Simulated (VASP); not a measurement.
## LiF: single point with r2SCAN

The system is LiF.

```xyz
2
Lattice="0.0000 1.9787 1.9787 1.9787 0.0000 1.9787 1.9787 1.9787 0.0000" Properties=species:S:1:pos:R:3 pbc="T T T"
Li    0.0000    0.0000    0.0000
F     1.9787    1.9787    1.9787
```

* Program: VASP 6.6.1
* Task: single point
* Functional: r2SCAN
* Potentials or basis: VASP PAW PBE potentials, release 64 (Li_sv, F)
* Cutoff: 520 eV
* k mesh: 10 × 10 × 10
* Occupations: gaussian, width 0.01 eV
* Spin: no spin polarisation

```yaml
Band_gap_on_the_k_mesh: 10.79 eV
```

Levels at points of the mesh, in eV from the valence-band top:
```csv
k point,band 1,band 2,band 3,band 4,band 5,band 6,band 7,band 8,band 9,band 10
"(0.00, 0.00, 0.00)",-41.96,-21.24,0.00,0.00,0.00,10.79,26.02,26.02,26.02,26.84
"(0.50, 0.00, 0.00)",-41.89,-20.79,-2.65,-0.26,-0.26,12.14,18.81,20.89,20.89,33.30
"(0.50, 0.50, 0.00)",-41.87,-20.50,-3.24,-1.09,-1.09,16.60,17.71,19.81,22.60,22.60
```

It took 38 s on 1 thread of Intel Xeon 6975P-C, on a shared host, peak memory 0.14 GiB.

 A k mesh can miss the band edges.
